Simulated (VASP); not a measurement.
# Rb4NCl (P-43m) in VASP: further runs

The runs below take Rb4NCl through single point, with PBE.

Program: VASP 6.6.1. These are calculated values, not measurements. Logs are shortened: lines on timing, memory, paths and dates and some standing lists are left out, and cuts for length are marked.

## Step 1: The cell of the first run

The structure is cubic, space group P-43m (No. 215). The conventional cell has a = 6.769 Å, b = 6.769 Å, c = 6.769 Å, α = 90.00°, β = 90.00°, γ = 90.00°. Rb (site symmetry 3m) has 1 N at 2.93 Å and 1 Cl at 2.93 Å within 3.9 Å. N (site symmetry -43m) has 4 Rb at 2.93 Å within 3.9 Å. Cl (site symmetry -43m) has 4 Rb at 2.93 Å within 3.9 Å.

## Step 2: Single point, PBE

INCAR

```
SYSTEM = Rb4NCl
ALGO = Normal ; EDIFF = 1E-6
ENCUT = 520 ; GGA = PE
ISIF = 2 ; ISMEAR = 0
LASPH = .TRUE. ; LCHARG = .TRUE.
LELF = .TRUE. ; LREAL = .FALSE.
LVHAR = .TRUE. ; LWAVE = .FALSE.
NBANDS = 33 ; NELM = 60
PREC = Accurate ; SIGMA = 0.1
```

KPOINTS

```
k-points
0
G
  4 4 4
  0 0 0
```

POSCAR

```
Rb4NCl
1.0
    6.7687697500      0.0000000000      0.0000000000
    0.0000000000      6.7687697500      0.0000000000
    0.0000000000      0.0000000000      6.7687697500
Rb N Cl
4 1 1
Direct
    0.2500000000      0.2500000000      0.2500000000
    0.7500000000      0.7500000000      0.2500000000
    0.7500000000      0.2500000000      0.7500000000
    0.2500000000      0.7500000000      0.7500000000
    0.5000000000      0.5000000000      0.5000000000
    0.0000000000      0.0000000000      0.0000000000
```

Potentials or basis: VASP PAW PBE potentials, release 64 (Rb_sv, N, Cl).

Launch:

```
> cat potpaw_PBE.64/Rb_sv/POTCAR potpaw_PBE.64/N/POTCAR potpaw_PBE.64/Cl/POTCAR > POTCAR
> mpirun -np 1 vasp_std > vasp.out
```

OUTCAR:

```text
SYSTEM = Rb4NCl
   EDIFF = 1E-6
   ENCUT = 520
   GGA = PE
   ISIF = 2
   ISMEAR = 0
   LASPH = .TRUE.
   LREAL = .FALSE.
   NELM = 60
   PREC = Accurate

 ion  position               nearest neighbor table
   1  0.250  0.250  0.250-   5 2.93   6 2.93   4 4.79   2 4.79   3 4.79   3 4.79   4 4.79   2 4.79
                             4 4.79   4 4.79   2 4.79   3 4.79   3 4.79   2 4.79
   2  0.750  0.750  0.250-   5 2.93   6 2.93   4 4.79   1 4.79   3 4.79   3 4.79   4 4.79   1 4.79
                             3 4.79   3 4.79   1 4.79   4 4.79   4 4.79   1 4.79
   3  0.750  0.250  0.750-   5 2.93   6 2.93   4 4.79   1 4.79   2 4.79   1 4.79   2 4.79   2 4.79
                             4 4.79   2 4.79   1 4.79   4 4.79   1 4.79   4 4.79
   4  0.250  0.750  0.750-   5 2.93   6 2.93   3 4.79   1 4.79   2 4.79   1 4.79   2 4.79   1 4.79
                             3 4.79   1 4.79   2 4.79   3 4.79   2 4.79   3 4.79
   5  0.500  0.500  0.500-   1 2.93   2 2.93   3 2.93   4 2.93
   6  0.000  0.000  0.000-   1 2.93   2 2.93   3 2.93   4 2.93

  LATTYP: Found a simple cubic cell.
 ALAT       =     6.7687697500

  Lattice vectors:

 A1 = (   6.7687697500,   0.0000000000,   0.0000000000)
 A2 = (   0.0000000000,   6.7687697500,   0.0000000000)
 A3 = (   0.0000000000,   0.0000000000,   6.7687697500)

Analysis of symmetry for initial positions (statically):
=====================================================================
 Subroutine PRICEL returns:
 Original cell was already a primitive cell.

 Routine SETGRP: Setting up the symmetry group for a
 simple cubic supercell.

 Subroutine GETGRP returns: Found 24 space group operations
 (whereof 24 operations were pure point group operations)
 out of a pool of 48 trial point group operations.

The static configuration has the point symmetry T_d .

Analysis of symmetry for dynamics (positions and initial velocities):
=====================================================================
 Subroutine PRICEL returns:
 Original cell was already a primitive cell.

 Routine SETGRP: Setting up the symmetry group for a
 simple cubic supercell.

 Subroutine GETGRP returns: Found 24 space group operations
 (whereof 24 operations were pure point group operations)
 out of a pool of 48 trial point group operations.

The dynamic configuration has the point symmetry T_d .

 Subroutine INISYM returns: Found 24 space group operations
 (whereof 24 operations are pure point group operations),
 and found     1 'primitive' translations

----------------------------------------------------------------------------------------

                                     Primitive cell

  volume of cell :     310.1196

  direct lattice vectors                    reciprocal lattice vectors
     6.768769750  0.000000000  0.000000000     0.147737334  0.000000000  0.000000000
     0.000000000  6.768769750  0.000000000     0.000000000  0.147737334  0.000000000
     0.000000000  0.000000000  6.768769750     0.000000000  0.000000000  0.147737334

  length of vectors
     6.768769750  6.768769750  6.768769750     0.147737334  0.147737334  0.147737334

  position of ions in fractional coordinates (direct lattice)
     0.250000000  0.250000000  0.250000000
     0.750000000  0.750000000  0.250000000
     0.750000000  0.250000000  0.750000000
     0.250000000  0.750000000  0.750000000
     0.500000000  0.500000000  0.500000000
     0.000000000  0.000000000  0.000000000

  ion indices of the primitive-cell ions
   primitive index   ion index
                 1           1
                 2           2
                 3           3
                 4           4
                 5           5
                 6           6

----------------------------------------------------------------------------------------

 KPOINTS: k-points

Automatic generation of k-mesh.
 Grid dimensions read from file:
 generate k-points for:    4    4    4

 Generating k-lattice:

  Cartesian coordinates                     Fractional coordinates (reciprocal lattice)
     0.036934334  0.000000000  0.000000000     0.250000000  0.000000000  0.000000000
     0.000000000  0.036934334  0.000000000     0.000000000  0.250000000  0.000000000
     0.000000000  0.000000000  0.036934334     0.000000000  0.000000000  0.250000000

  Length of vectors
     0.036934334  0.036934334  0.036934334

  Shift w.r.t. Gamma in fractional coordinates (k-lattice)
     0.000000000  0.000000000  0.000000000

 Subroutine IBZKPT returns following result:
 ===========================================

 Found     10 irreducible k-points:

 Following reciprocal coordinates:
            Coordinates               Weight
  0.000000  0.000000  0.000000      1.000000
  0.250000  0.000000  0.000000      6.000000
  0.500000  0.000000  0.000000      3.000000
  0.250000  0.250000  0.000000     12.000000
  0.500000  0.250000  0.000000     12.000000
  0.500000  0.500000  0.000000      3.000000
  0.250000  0.250000  0.250000      8.000000
  0.500000  0.250000  0.250000     12.000000
  0.500000  0.500000  0.250000      6.000000
  0.500000  0.500000  0.500000      1.000000
   k-points           NKPTS =     10   k-points in BZ     NKDIM =     10   number of bands    NBANDS=     33
   number of dos      NEDOS =    301   number of ions     NIONS =      6
   total plane-waves  NPLWV = 125000
   dimension x,y,z NGX =    50 NGY =   50 NGZ =   50
   dimension x,y,z NGXF=   100 NGYF=  100 NGZF=  100
   ions per type =               4   1   1
   NGX,Y,Z   is equivalent  to a cutoff of  12.28, 12.28, 12.28 a.u.
   NGXF,Y,Z  is equivalent  to a cutoff of  24.56, 24.56, 24.56 a.u.
 SYSTEM =  Rb4NCl
   PREC   = accura    normal or accurate (medium, high low for compatibility)
   ISTART =      0    job   : 0-new  1-cont  2-samecut
   ICHARG =      2    charge: 1-file 2-atom 10-const
   ISPIN  =      1    spin polarized calculation?
   LNONCOLLINEAR =      F non collinear calculations
   LSORBIT =      F    spin-orbit coupling
   LASPH  =      T    aspherical Exc in radial PAW
   ENCUT  =  520.0 eV  38.22 Ry    6.18 a.u.  12.59 12.59 12.59*2*pi/ulx,y,z
   NELM   =     60;   NELMIN=  2; NELMDL= -5     # of ELM steps
   EDIFF  = 0.1E-05   stopping-criterion for ELM
   LREAL  =      F    real-space projection
   EDIFFG = 0.1E-04   stopping-criterion for IOM
   NSW    =      0    number of steps for IOM
   IBRION =     -1    ionic relax: 0-MD 1-quasi-New 2-CG
   NFREE  =      0    steps in history (QN), initial steepest desc. (CG)
   ISIF   =      2    stress and relaxation
   ISYM   =      2    0-nonsym 1-usesym 2-fastsym
   POTIM  = 0.5000    time-step for ionic-motion
   TEBEG  =    0.0;   TEEND  =   0.0 temperature during run
   PSTRESS=    0.0 pullay stress
   NELECT =      48.0000    total number of electrons
   NUPDOWN=      -1.0000    fix difference up-down
   EMIN   =  10.00;   EMAX   =-10.00  energy-range for DOS
   EFERMI =   0.00;   METHOD = LEGACY
   ISMEAR =     0;   SIGMA  =   0.10  broadening in eV -4-tet -1-fermi 0-gaus
   EFERMI_NEDOS =   21; number of points for ismear=-14 and -15
   IALGO  =     38    algorithm
   IMIX   =      4    mixing-type and parameters
     AMIX     =   0.40;   BMIX     =  1.00
     AMIX_MAG =   1.60;   BMIX_MAG =  1.00
  volume/ion in A,a.u.               =      51.69       348.80
  Fermi-wavevector in a.u.,A,eV,Ry     =   0.878980  1.661031 10.511933  0.772605
  Thomas-Fermi vector in A             =   1.999140
   LORBIT       =      0    0 simple, 1 ext, 2 COOP (PROOUT), +10 PAW based schemes
   GGA     = PE    functional components
   LHFCALC =     F    Hartree Fock is set to
   AEXX    =    0.0000 exact exchange contribution
   IVDW    =     0    specifies the selected vdW correction
   LEPSILON=     F    determine dielectric tensor
   LRPA    =     F    only Hartree local field effects (RPA)
 non-spin polarized calculation
 Gauss-broadening in eV      SIGMA  =   0.10
  energy-cutoff  :      520.00
  volume of cell :      310.12
 maximum number of plane-waves:      8410
   NGX = 25   NGY = 25   NGZ = 25

 number of electron      48.0000002 magnetization

 Free energy of the ion-electron system (eV)
  ---------------------------------------------------
  ext. energy  EPLUGINS =         0.00000000
  ---------------------------------------------------
  free energy    TOTEN  =       -14.25087096 eV

  energy without entropy =      -14.22538372  energy(sigma->0) =      -14.23812734

 E-fermi :   0.4868     XC(G=0):  -6.1451

 val. band max:        0.4776743649   @ k =   0.2500   0.0000   0.0000
 cond. band min:       0.6448322309   @ k =   0.2500   0.2500   0.0000
 fundamental gap:      0.1671578660
 Fermi energy:         0.4868031444

 k-point     1 :       0.0000    0.0000    0.0000
  band No.  band energies     occupation
      1     -27.4992      2.00000
      2     -27.4844      2.00000
      3     -27.4844      2.00000
      4     -27.4844      2.00000
      5     -15.9019      2.00000
      6     -11.8041      2.00000
[... 25 lines left out ...]
     32       3.0531      0.00000
     33       5.4236      0.00000

 k-point     2 :       0.2500    0.0000    0.0000
  band No.  band energies     occupation
      1     -27.4971      2.00000
      2     -27.4865      2.00000
      3     -27.4844      2.00000
      4     -27.4844      2.00000
      5     -15.9010      2.00000
      6     -11.7900      2.00000
[... 25 lines left out ...]
     32       3.3630      0.00000
     33       4.7973      0.00000
[... 250 lines left out ...]
     32       4.2694      0.00000
     33       4.2794      0.00000

 k-point    10 :       0.5000    0.5000    0.5000
  band No.  band energies     occupation
      1     -27.4905      2.00000
      2     -27.4873      2.00000
      3     -27.4873      2.00000
      4     -27.4873      2.00000
      5     -15.9027      2.00000
      6     -11.8142      2.00000
[... 25 lines left out ...]
     32       4.3962      0.00000
     33       4.3962      0.00000

------------------------ aborting loop because EDIFF is reached ----------------------------------------

  FORCE on cell =-STRESS in cart. coord.  units (eV):
  Direction    XX          YY          ZZ          XY          YZ          ZX
  --------------------------------------------------------------------------------------
  -------------------------------------------------------------------------------------
  Total        1.6191182      1.6191182      1.6191182      0.0000000     -0.0000000      0.0000000
  in kB        8.3648837      8.3648837      8.3648837      0.0000000     -0.0000000      0.0000000
  external PRESSURE =       8.3648837 kB  Pullay stress =       0.0000000 kB

 VOLUME and BASIS-vectors are now :
 -----------------------------------------------------------------------------
  energy-cutoff  :      520.00
  volume of cell :      310.12
      direct lattice vectors                 reciprocal lattice vectors
     6.768769750  0.000000000  0.000000000     0.147737334  0.000000000  0.000000000
     0.000000000  6.768769750  0.000000000     0.000000000  0.147737334  0.000000000
     0.000000000  0.000000000  6.768769750     0.000000000  0.000000000  0.147737334

 POSITION                                       TOTAL-FORCE (eV/Angst)
 -----------------------------------------------------------------------------------
      1.69219      1.69219      1.69219         0.599621      0.599621      0.599621
      5.07658      5.07658      1.69219        -0.599621     -0.599621      0.599621
      5.07658      1.69219      5.07658        -0.599621      0.599621     -0.599621
      1.69219      5.07658      5.07658         0.599621     -0.599621     -0.599621
      3.38438      3.38438      3.38438         0.000000     -0.000000      0.000000
      0.00000      0.00000      0.00000        -0.000000     -0.000000     -0.000000
 -----------------------------------------------------------------------------------
    total drift:                               -0.000000      0.000000     -0.000000

  FREE ENERGIE OF THE ION-ELECTRON SYSTEM (eV)
  ---------------------------------------------------
  free  energy   TOTEN  =       -14.2508709630 eV

  energy  without entropy=      -14.2253837232  energy(sigma->0) =      -14.23812734
```

It took 89 s on 1 thread of AMD EPYC 9R45 (Zen 5), shared host; peak memory 0.34 GiB.

Results:

```
Free energy            : -14.2509 eV
Pressure               : 0.8 GPa
Band gap on the k mesh : zero (bands 24 and 25 overlap by 0.02 eV)
```

Levels at points of the mesh, in eV from the Fermi level:
```csv
k point,band 20,band 21,band 22,band 23,band 24,band 25,band 26,band 27,band 28,band 29
"(0.00, 0.00, 0.00)",-4.52,-4.52,-0.82,-0.09,-0.09,-0.09,2.12,2.12,2.12,2.17
"(0.50, 0.00, 0.00)",-4.50,-4.50,-0.55,-0.12,-0.12,0.33,0.71,2.13,2.52,2.63
"(0.50, 0.50, 0.00)",-4.52,-4.48,-0.25,-0.25,-0.08,1.09,1.20,1.20,1.28,3.03
"(0.50, 0.50, 0.50)",-4.52,-4.52,-0.21,-0.21,-0.21,1.22,1.22,1.22,2.25,2.25
```

Caveat: semilocal functionals underestimate gaps, and a narrow one can read as zero.

## Step 3: Single point, PBE, collinear spin, ferromagnetic start

INCAR

```
SYSTEM = Rb4NCl
PREC = Accurate ; ENCUT = 520
EDIFF = 1E-6 ; ISMEAR = 0
SIGMA = 0.1 ; LREAL = .False.
LASPH = .True. ; NELM = 150
ALGO = Normal ; ISIF = 2
LWAVE = .False. ; LCHARG = .True.
ISPIN = 2 ; MAGMOM = 0 0 0 0 1 0
LORBIT = 11 ; GGA = PE
LELF = .True. ; LVHAR = .True.
NBANDS = 37
```

KPOINTS

```
Automatic mesh
0
Gamma
  4 4 4
  0 0 0
```

POSCAR is that of step 2.

Potentials or basis: VASP PAW PBE potentials, release 64 (Rb_sv, N, Cl).

Launch:

```
> cat potpaw_PBE.64/Rb_sv/POTCAR potpaw_PBE.64/N/POTCAR potpaw_PBE.64/Cl/POTCAR > POTCAR
> mpirun -np 1 vasp_std > vasp.out
```

Wall time 3.8 min (1 thread of AMD EPYC 9R45 (Zen 5), shared host); peak memory 0.48 GiB.

Results (log left out):

| Property | Result |
| --- | --- |
| Free energy | -14.3523 eV |
| Pressure | 1.0 GPa |
| Net moment | 0.76 μB per cell |
| Site moments | Rb -0.00; N +0.76; Cl -0.01 μB |
| Valence electrons inside the program's atomic spheres | Rb 7.32; N 3.40; Cl 5.19 |

Levels at points of the mesh, in eV from the Fermi level:
Spin up:
```tsv
k point	band 21	band 22	band 23	band 24	band 25	band 26	band 27	band 28
(0.00, 0.00, 0.00)	-4.64	-1.12	-1.12	-1.12	-0.94	1.92	1.92	1.92
(0.50, 0.00, 0.00)	-4.62	-1.32	-1.15	-1.15	0.23	0.27	1.98	2.45
(0.50, 0.50, 0.00)	-4.60	-1.19	-1.19	-1.14	0.94	0.94	0.96	1.19
(0.50, 0.50, 0.50)	-4.63	-1.18	-1.18	-1.18	1.05	1.05	1.05	2.06
```
Spin down:
```
           k point  band 22  band 23  band 24  band 25  band 26  band 27
(0.00, 0.00, 0.00)    -1.10     0.00     0.00     0.00     1.92     1.92
(0.50, 0.00, 0.00)    -0.66    -0.01    -0.01     0.03     0.70     1.92
(0.50, 0.50, 0.00)    -0.25    -0.25     0.05     0.86     0.95     1.06
(0.50, 0.50, 0.50)    -0.18    -0.18    -0.18     1.01     1.01     1.01
```

## Step 4: Single point, PBE, collinear spin, ferromagnetic start

This run uses another cell than the first one, of 55.78 Å³/atom.

INCAR

```
ALGO = Normal
EDIFF = 1E-7
ENCUT = 520
GGA = PE
ISIF = 2
ISMEAR = 0
ISPIN = 2
LASPH = T
LCHARG = F
LORBIT = 11
LREAL = F
LWAVE = F
MAGMOM = 0 0 0 0 1 0
NBANDS = 37
NELM = 150
PREC = Accurate
SIGMA = 0.1
```

KPOINTS

```
k-points
0
Gamma
  4 4 4
```

POSCAR

```
Rb4NCl
1.0
    6.9428611502      0.0000000000      0.0000000000
    0.0000000000      6.9428611502      0.0000000000
    0.0000000000      0.0000000000      6.9428611502
Rb N Cl
4 1 1
Direct
    0.2717882930      0.2717882930      0.2717882930
    0.7282117070      0.7282117070      0.2717882930
    0.7282117070      0.2717882930      0.7282117070
    0.2717882930      0.7282117070      0.7282117070
    0.5000000000      0.5000000000      0.5000000000
    0.0000000000      0.0000000000      0.0000000000
```

Launch:

```
> cat potpaw_PBE.64/Rb_sv/POTCAR potpaw_PBE.64/N/POTCAR potpaw_PBE.64/Cl/POTCAR > POTCAR
> mpirun -np 1 vasp_std > vasp.out
```

Wall time 4.5 min (1 thread of AMD EPYC 9R45 (Zen 5), shared host); peak memory 0.59 GiB.

Results (log left out):

| Property | Result |
| --- | --- |
| Free energy | -14.8616 eV |
| Pressure | 0.1 GPa |
| Largest force | 0.007 eV/Å |
| Net moment | 0.59 μB per cell |
| Site moments | Rb -0.00; N +0.56; Cl -0.01 μB |
| Valence electrons inside the program's atomic spheres | Rb 7.31; N 3.44; Cl 5.13 |

Forces on the atoms (eV/Å):
```
Rb   0.004  0.004  0.004
Rb  -0.004 -0.004  0.004
Rb  -0.004  0.004 -0.004
Rb   0.004 -0.004 -0.004
N    0.000  0.000  0.000
Cl   0.000  0.000  0.000
```

Levels at points of the mesh, in eV from the Fermi level:
Spin up:
```tsv
k point	band 21	band 22	band 23	band 24	band 25	band 26	band 27	band 28
(0.00, 0.00, 0.00)	-3.88	-0.83	-0.83	-0.83	-0.76	2.13	2.13	2.13
(0.50, 0.00, 0.00)	-3.87	-1.02	-0.84	-0.84	0.25	0.50	2.21	2.41
(0.50, 0.50, 0.00)	-3.85	-0.88	-0.88	-0.83	1.07	1.07	1.11	1.18
(0.50, 0.50, 0.50)	-3.89	-0.87	-0.87	-0.87	1.21	1.21	1.21	2.04
```
Spin down:
```csv
k point,band 21,band 22,band 23,band 24,band 25,band 26,band 27,band 28
"(0.00, 0.00, 0.00)",-3.88,-0.86,-0.03,-0.03,-0.03,2.08,2.08,2.15
"(0.50, 0.00, 0.00)",-3.87,-0.50,-0.03,-0.03,0.13,0.77,2.18,2.20
"(0.50, 0.50, 0.00)",-3.85,-0.19,-0.19,0.00,0.96,1.12,1.14,1.14
"(0.50, 0.50, 0.50)",-3.89,-0.14,-0.14,-0.14,1.21,1.21,1.21,1.99
```

Caveat: a moment this small can come from the mesh or the smearing.

## Step 5: Summary

```csv
spin,cell,gap on the mesh (eV),pressure (GPa),moment (μB)
off,"a = 6.769 Å, 6 atoms, atomic positions A",none,0.8,-
"collinear, ferromagnetic start","a = 6.769 Å, 6 atoms, atomic positions A",none,1.0,0.76
"collinear, ferromagnetic start","a = 6.943 Å, 6 atoms, atomic positions B",none,0.1,0.59
```

Alike in all rows: task single point; level PBE; potentials or basis VASP PAW PBE potentials, release 64 (Rb_sv, N, Cl); k mesh 4 × 4 × 4; cutoff (eV) 520; smearing gaussian 0.1 eV.

Caveats: semilocal functionals underestimate gaps, and a narrow one can read as zero (at least some runs); a moment this small can come from the mesh or the smearing (at least some runs).

Total energies depend on the potentials used, so only differences within one code and one set of settings carry meaning.

The gap in the log of VASP goes by the Fermi energy; the results here count the filled bands.